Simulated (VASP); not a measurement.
# Cu (Fm-3m) in VASP: single point with r2SCAN

Aim: the single point of Cu with r2SCAN.

All numbers are computed with VASP 6.6.1; they aren't measurements. Logs are shortened: lines on timing, memory, paths and dates and some standing lists are left out, and cuts for length are marked.

### 1 The cell of the first run

Symmetry: Fm-3m, No. 225, cubic system. The conventional cell has a = 3.579 Å, b = 3.579 Å, c = 3.579 Å, α = 90.00°, β = 90.00°, γ = 90.00°. Within 3.3 Å of Cu (site symmetry m-3m) lie 12 Cu at 2.53 Å.

### 2 Single point, r2SCAN

Input file POSCAR:

```
Cu
1.0
    0.0000000000      1.7894215584      1.7894215584
    1.7894215584      0.0000000000      1.7894215584
    1.7894215584      1.7894215584      0.0000000000
Cu
1
Direct
    0.0000000000      0.0000000000      0.0000000000
```

Input file INCAR.step1:

```
ALGO = Normal ; EDIFF = 1E-5
ENCUT = 660 ; GGA = PE
GGA_COMPAT = False ; ISMEAR = 0
LASPH = True ; LCHARG = False
LREAL = False ; LWAVE = True
NBANDS = 12 ; NELM = 120
PREC = Accurate ; SIGMA = 0.1
```

Input file INCAR.step2:

```
ALGO = Normal ; EDIFF = 1E-6
ENCUT = 660 ; GGA_COMPAT = False
ISIF = 2 ; ISMEAR = 0
ISTART = 1 ; LASPH = True
LCHARG = False ; LMIXTAU = True
LREAL = False ; LWAVE = False
METAGGA = R2SCAN ; NBANDS = 12
NELM = 120 ; PREC = Accurate
SIGMA = 0.1
```

Input file KPOINTS:

```
k-points
0
Gamma
  20 20 20
```

Potentials or basis: VASP PAW PBE potentials, release 64 (Cu).

Run with:

```console
> cat potpaw_PBE.64/Cu/POTCAR > POTCAR
> cp INCAR.step1 INCAR
> mpirun -np 1 vasp_std > vasp.out
> cp INCAR.step2 INCAR
> mpirun -np 1 vasp_std > vasp.out
```

OUTCAR:

```text
EDIFF = 1E-6
   ENCUT = 660
   ISIF = 2
   ISMEAR = 0
   ISTART = 1
   LASPH = True
   LREAL = False
   METAGGA = R2SCAN
   NELM = 120
   PREC = Accurate

 ion  position               nearest neighbor table
   1  0.000  0.000  0.000-

  LATTYP: Found a face centered cubic cell.
 ALAT       =     3.5788431168

  Lattice vectors:

 A1 = (   0.0000000000,   1.7894215584,   1.7894215584)
 A2 = (   1.7894215584,   0.0000000000,   1.7894215584)
 A3 = (   1.7894215584,   1.7894215584,   0.0000000000)

Analysis of symmetry for initial positions (statically):
=====================================================================
 Subroutine PRICEL returns:
 Original cell was already a primitive cell.

 Routine SETGRP: Setting up the symmetry group for a
 face centered cubic supercell.

 Subroutine GETGRP returns: Found 48 space group operations
 (whereof 48 operations were pure point group operations)
 out of a pool of 48 trial point group operations.

The static configuration has the point symmetry O_h .

Analysis of symmetry for dynamics (positions and initial velocities):
=====================================================================
 Subroutine PRICEL returns:
 Original cell was already a primitive cell.

 Routine SETGRP: Setting up the symmetry group for a
 face centered cubic supercell.

 Subroutine GETGRP returns: Found 48 space group operations
 (whereof 48 operations were pure point group operations)
 out of a pool of 48 trial point group operations.

The dynamic configuration has the point symmetry O_h .

 Subroutine INISYM returns: Found 48 space group operations
 (whereof 48 operations are pure point group operations),
 and found     1 'primitive' translations

----------------------------------------------------------------------------------------

                                     Primitive cell

  volume of cell :      11.4596

  direct lattice vectors                    reciprocal lattice vectors
     0.000000000  1.789421558  1.789421558    -0.279419904  0.279419904  0.279419904
     1.789421558  0.000000000  1.789421558     0.279419904 -0.279419904  0.279419904
     1.789421558  1.789421558  0.000000000     0.279419904  0.279419904 -0.279419904

  length of vectors
     2.530624237  2.530624237  2.530624237     0.483969470  0.483969470  0.483969470

  position of ions in fractional coordinates (direct lattice)
     0.000000000  0.000000000  0.000000000

  ion indices of the primitive-cell ions
   primitive index   ion index
                 1           1

----------------------------------------------------------------------------------------

 KPOINTS: k-points

Automatic generation of k-mesh.
 Grid dimensions read from file:
 generate k-points for:   20   20   20

 Generating k-lattice:

  Cartesian coordinates                     Fractional coordinates (reciprocal lattice)
    -0.013970995  0.013970995  0.013970995     0.050000000  0.000000000  0.000000000
     0.013970995 -0.013970995  0.013970995     0.000000000  0.050000000  0.000000000
     0.013970995  0.013970995 -0.013970995     0.000000000  0.000000000  0.050000000

  Length of vectors
     0.024198474  0.024198474  0.024198474

  Shift w.r.t. Gamma in fractional coordinates (k-lattice)
     0.000000000  0.000000000  0.000000000

 Subroutine IBZKPT returns following result:
 ===========================================

 Found    256 irreducible k-points:

 Following reciprocal coordinates:
            Coordinates               Weight
  0.000000  0.000000  0.000000      1.000000
  0.050000  0.000000  0.000000      8.000000
  0.100000  0.000000  0.000000      8.000000
  0.150000  0.000000  0.000000      8.000000
  0.200000  0.000000  0.000000      8.000000
  0.250000  0.000000  0.000000      8.000000
[... 16 lines left out ...]
 -0.400000  0.050000  0.000000     24.000000
 -0.350000  0.050000  0.000000     24.000000
 [... further k-points ...]
   k-points           NKPTS =    256   k-points in BZ     NKDIM =    256   number of bands    NBANDS=     12
   number of dos      NEDOS =    301   number of ions     NIONS =      1
   total plane-waves  NPLWV =  13824
   dimension x,y,z NGX =    24 NGY =   24 NGZ =   24
   dimension x,y,z NGXF=    48 NGYF=   48 NGZF=   48
   ions per type =               1
   NGX,Y,Z   is equivalent  to a cutoff of  15.77, 15.77, 15.77 a.u.
   NGXF,Y,Z  is equivalent  to a cutoff of  31.53, 31.53, 31.53 a.u.
 SYSTEM =  unknown system
   PREC   = accura    normal or accurate (medium, high low for compatibility)
   ISTART =      1    job   : 0-new  1-cont  2-samecut
   ICHARG =      0    charge: 1-file 2-atom 10-const
   ISPIN  =      1    spin polarized calculation?
   LNONCOLLINEAR =      F non collinear calculations
   LSORBIT =      F    spin-orbit coupling
   LASPH  =      T    aspherical Exc in radial PAW
   ENCUT  =  660.0 eV  48.51 Ry    6.96 a.u.   5.30  5.30  5.30*2*pi/ulx,y,z
   NELM   =    120;   NELMIN=  2; NELMDL=  0     # of ELM steps
   EDIFF  = 0.1E-05   stopping-criterion for ELM
   LREAL  =      F    real-space projection
   EDIFFG = 0.1E-04   stopping-criterion for IOM
   NSW    =      0    number of steps for IOM
   IBRION =     -1    ionic relax: 0-MD 1-quasi-New 2-CG
   NFREE  =      0    steps in history (QN), initial steepest desc. (CG)
   ISIF   =      2    stress and relaxation
   ISYM   =      2    0-nonsym 1-usesym 2-fastsym
   POTIM  = 0.5000    time-step for ionic-motion
   TEBEG  =    0.0;   TEEND  =   0.0 temperature during run
   PSTRESS=    0.0 pullay stress
   NELECT =      11.0000    total number of electrons
   NUPDOWN=      -1.0000    fix difference up-down
   EMIN   =  10.00;   EMAX   =-10.00  energy-range for DOS
   EFERMI =   0.00;   METHOD = LEGACY
   ISMEAR =     0;   SIGMA  =   0.10  broadening in eV -4-tet -1-fermi 0-gaus
   EFERMI_NEDOS =   21; number of points for ismear=-14 and -15
   IALGO  =     38    algorithm
   IMIX   =      4    mixing-type and parameters
     AMIX     =   0.40;   BMIX     =  1.00
     AMIX_MAG =   1.60;   BMIX_MAG =  1.00
  volume/ion in A,a.u.               =      11.46        77.33
  Fermi-wavevector in a.u.,A,eV,Ry     =   1.614915  3.051747 35.483330  2.607951
  Thomas-Fermi vector in A             =   2.709747
   LORBIT       =      0    0 simple, 1 ext, 2 COOP (PROOUT), +10 PAW based schemes
   METAGGA = R2SCAN    functional components
   LHFCALC =     F    Hartree Fock is set to
   AEXX    =    0.0000 exact exchange contribution
   IVDW    =     0    specifies the selected vdW correction
   LEPSILON=     F    determine dielectric tensor
   LRPA    =     F    only Hartree local field effects (RPA)
 non-spin polarized calculation
 Gauss-broadening in eV      SIGMA  =   0.10
  energy-cutoff  :      660.00
  volume of cell :       11.46
 maximum number of plane-waves:       459
 NGX is ok and might be reduce to    24

 number of electron      10.9999999 magnetization

 Free energy of the ion-electron system (eV)
  ---------------------------------------------------
  ext. energy  EPLUGINS =         0.00000000
  ---------------------------------------------------
  free energy    TOTEN  =       -10.82880437 eV

  energy without entropy =      -10.82762730  energy(sigma->0) =      -10.82821583

 E-fermi :   7.7429     XC(G=0): -13.9485

 val. band max:        7.7385148714   @ k =   0.5000   0.2500   0.1000
 cond. band min:       7.7875672905   @ k =  -0.4500   0.1000   0.0000
 fundamental gap:      0.0490524191
 Fermi energy:         7.7429267067

 k-point     1 :       0.0000    0.0000    0.0000
  band No.  band energies     occupation
      1      -2.1350      2.00000
      2       4.5429      2.00000
      3       4.5429      2.00000
      4       4.5429      2.00000
      5       5.3983      2.00000
      6       5.3983      2.00000
      7      31.4059      0.00000
      8      34.6816      0.00000
      9      34.6816      0.00000
     10      34.6816      0.00000
     11      37.0955      0.00000
     12      37.0955      0.00000

 k-point     2 :       0.0500    0.0000    0.0000
  band No.  band energies     occupation
      1      -2.0382      2.00000
      2       4.5216      2.00000
      3       4.5615      2.00000
      4       4.5615      2.00000
      5       5.3908      2.00000
      6       5.3908      2.00000
      7      30.9433      0.00000
      8      33.2888      0.00000
      9      34.3379      0.00000
     10      34.3379      0.00000
     11      37.5729      0.00000
     12      37.5729      0.00000

 k-point     3 :       0.1000    0.0000    0.0000
  band No.  band energies     occupation
      1      -1.7503      2.00000
      2       4.4623      2.00000
      3       4.6111      2.00000
      4       4.6111      2.00000
      5       5.3740      2.00000
      6       5.3740      2.00000
      7      28.9910      0.00000
      8      32.4026      0.00000
      9      33.6943      0.00000
     10      33.6943      0.00000
     11      38.5792      0.00000
     12      38.5792      0.00000

 k-point     4 :       0.1500    0.0000    0.0000
  band No.  band energies     occupation
      1      -1.2803      2.00000
      2       4.3796      2.00000
      3       4.6716      2.00000
      4       4.6716      2.00000
      5       5.3667      2.00000
      6       5.3667      2.00000
      7      26.3385      0.00000
      8      32.0898      0.00000
      9      33.0646      0.00000
     10      33.0646      0.00000
     11      39.0835      0.00000
     12      39.5121      0.00000

 k-point     5 :       0.2000    0.0000    0.0000
  band No.  band energies     occupation
      1      -0.6465      2.00000
      2       4.2992      2.00000
      3       4.7100      2.00000
      4       4.7101      2.00000
      5       5.3993      2.00000
      6       5.3993      2.00000
      7      23.6367      0.00000
      8      31.7775      0.00000
      9      32.5278      0.00000
     10      32.5278      0.00000
     11      39.0876      0.00000
     12      39.1662      0.00000
[... 228 lines left out ...]
      1       2.4101      2.00000
      2       4.4593      2.00000
      3       4.5267      2.00000
      4       5.6322      2.00000
      5       6.0154      2.00000
      6       7.0384      2.00000
      7      12.0108      0.00000
      8      29.1843      0.00000
      9      30.5578      0.00000
     10      30.7312      0.00000
     11      35.2335      0.00000
     12      35.4254      0.00000

 k-point    22 :      -0.4500    0.0500    0.0000
  band No.  band energies     occupation
      1       2.3931      2.00000
      2       4.4681      2.00000
      3       4.5271      2.00000
      4       5.6120      2.00000
      5       5.9764      2.00000
      6       6.9141      2.00000
      7      12.2523      0.00000
      8      28.9526      0.00000
      9      30.6690      0.00000
     10      31.0937      0.00000
     11      34.8233      0.00000
     12      35.6969      0.00000

 k-point    23 :      -0.4000    0.0500    0.0000
  band No.  band energies     occupation
      1       2.2503      2.00000
      2       4.5031      2.00000
      3       4.5530      2.00000
      4       5.2900      2.00000
      5       5.8817      2.00000
      6       6.3782      2.00000
      7      13.6396      0.00000
      8      28.7971      0.00000
      9      30.8605      0.00000
     10      31.7881      0.00000
     11      34.6214      0.00000
     12      36.0969      0.00000

 k-point    24 :      -0.3500    0.0500    0.0000
  band No.  band energies     occupation
      1       1.8901      2.00000
      2       4.5582      2.00000
      3       4.6007      2.00000
      4       4.7372      2.00000
      5       5.7440      2.00000
      6       6.0470      2.00000
      7      15.5798      0.00000
      8      28.7590      0.00000
      9      31.2475      0.00000
     10      32.5619      0.00000
     11      34.6946      0.00000
     12      36.5755      0.00000

 [... further k-points ...]

------------------------ aborting loop because EDIFF is reached ----------------------------------------

  FORCE on cell =-STRESS in cart. coord.  units (eV):
  Direction    XX          YY          ZZ          XY          YZ          ZX
  --------------------------------------------------------------------------------------
  -------------------------------------------------------------------------------------
  Total        0.0116028      0.0116028      0.0116028     -0.0000000     -0.0000000      0.0000000
  in kB        1.6222012      1.6222012      1.6222012     -0.0000000     -0.0000000      0.0000000
  external PRESSURE =       1.6222012 kB  Pullay stress =       0.0000000 kB

 VOLUME and BASIS-vectors are now :
 -----------------------------------------------------------------------------
  energy-cutoff  :      660.00
  volume of cell :       11.46
      direct lattice vectors                 reciprocal lattice vectors
     0.000000000  1.789421558  1.789421558    -0.279419904  0.279419904  0.279419904
     1.789421558  0.000000000  1.789421558     0.279419904 -0.279419904  0.279419904
     1.789421558  1.789421558  0.000000000     0.279419904  0.279419904 -0.279419904

 POSITION                                       TOTAL-FORCE (eV/Angst)
 -----------------------------------------------------------------------------------
      0.00000      0.00000      0.00000         0.000000      0.000000     -0.000000
 -----------------------------------------------------------------------------------
    total drift:                               -0.000000      0.000000     -0.000000

  FREE ENERGIE OF THE ION-ELECTRON SYSTEM (eV)
  ---------------------------------------------------
  free  energy   TOTEN  =       -10.8288043673 eV

  energy  without entropy=      -10.8276273008  energy(sigma->0) =      -10.82821583
```

It took 2.4 min on 1 thread of Intel Xeon (Emerald Rapids), shared host; peak memory 0.18 GiB.

What came out:

- Free energy: -10.8288 eV
- Pressure: 0.2 GPa
- Band gap on the k mesh: zero (an odd number of electrons rules out a gap without spin polarisation)

Caveat: the PAW data sets were made with another functional, which shifts forces and pressure a little.

The gap in the log of VASP goes by the Fermi energy; the results here count the filled bands.